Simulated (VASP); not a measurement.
A run of VASP 6.6.1 is set up as follows.

INCAR

```
ALGO = Normal
EDIFF = 1E-6
ENCUT = 500
GGA = PE
GGA_COMPAT = False
ISIF = 2
ISMEAR = 0
LASPH = True
LCHARG = False
LREAL = False
LWAVE = False
NBANDS = 31
NELM = 120
PREC = Accurate
SIGMA = 0.15
```

The input KPOINTS:

```
k-points
0
Gamma
  3 3 3
```

POSCAR

```
Nb2SnSe
1.0
    4.5242084971      0.0000000000      0.0000000000
    0.0000000000      4.5242084971      0.0000000000
    0.0000000000      0.0000000000      5.6757253937
Nb Sn Se
2 1 1
Direct
    0.0000000000      0.5000000000      0.3421739039
    0.5000000000      0.0000000000      0.6578260961
    0.0000000000      0.0000000000      0.0000000000
    0.0000000000      0.0000000000      0.5000000000
```

Potentials or basis: VASP PAW PBE potentials, release 64 (Nb_sv, Sn_d, Se).

The run is started by

```bash
$ cat potpaw_PBE.64/Nb_sv/POTCAR potpaw_PBE.64/Sn_d/POTCAR potpaw_PBE.64/Se/POTCAR > POTCAR
$ mpirun -np 1 vasp_std > vasp.out
```

Estimate the band gap on the k mesh.

zero (bands 23 and 24 overlap by 0.15 eV).

What does it give for the pressure?

0.0 GPa.

Estimate the largest force.

0.005 eV/Å.

Stress tensor (GPa, compression positive):
```
-0.14  0.00  0.00
 0.00 -0.14  0.00
 0.00  0.00  0.24
```

Caveat: the k points lie up to 0.46 Å⁻¹ apart; spin-orbit coupling is left out, which moves the levels of the heavy elements.

Timing: the PBE single point behind this (4 atoms in its input) needed 46 s of wall time on one MPI rank of Intel Xeon 8259CL. The host was shared with other jobs.
